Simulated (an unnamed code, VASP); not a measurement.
**One calculation of Pd, two programs**

```
Pd
1.0
     2.78367    0.00000    0.00000
    -1.39183    2.41072    0.00000
     0.00000    0.00000    4.62889
Pd
2
Direct
  0.66667 0.33333 0.75000
  0.33333 0.66667 0.25000
```

Alike in both runs: task single point; functional PBE; k mesh 18 × 18 × 10; occupations gaussian, width 0.1 eV; collinear spin.

```csv
,VASP,unnamed code
version,VASP 6.6.1,unnamed code
potentials or method,"VASP PAW PBE potentials, release 64 (Pd)","scalar-relativistic, plane waves, PAW"
plane-wave cutoff (eV),520,420
valence electrons in the cell,20,36
```

```csv
,VASP,unnamed code,unnamed code less VASP
gap on the k mesh at the Fermi level (eV),none,none,-
pressure (GPa),-1.4,-1.1,+0.27
"traceless stress, the component that is largest in VASP (GPa)",0.08,0.12,+0.041
net moment per atom (μB),0.37,0.37,-0.001
size of the moment on the site where the two differ most (μB),0.37,0.38,+0.008
```

Site moments also hang on the region over which each program counts them. A gap of «none» marks a metal or a gap that the smearing closes. With one functional, cell and mesh, what is left measures potentials, basis and numerics. VASP's potentials hold 20 valence electrons a cell and the unnamed code's 36, so a difference there can come from the potentials and not from the codes.

How long it took:

|  | VASP | unnamed code |
| --- | --- | --- |
| wall time | not given | 37 s |
| run on | 1 core | 1 thread |
| processor | Intel Xeon 6975P-C (Granite Rapids) | Arm Neoverse N1 |
| launch command | `mpirun -np 1 vasp_std > vasp.out` | `dft run input.yaml --threads 1 --pin off --max-ram 2560MiB --backend cpu --events-out ev --progress --plain --runs-dir out` |

Each time is that of a single run on a shared host, so it is rough. A time includes anything else that the run computed. The unnamed code was a development build.
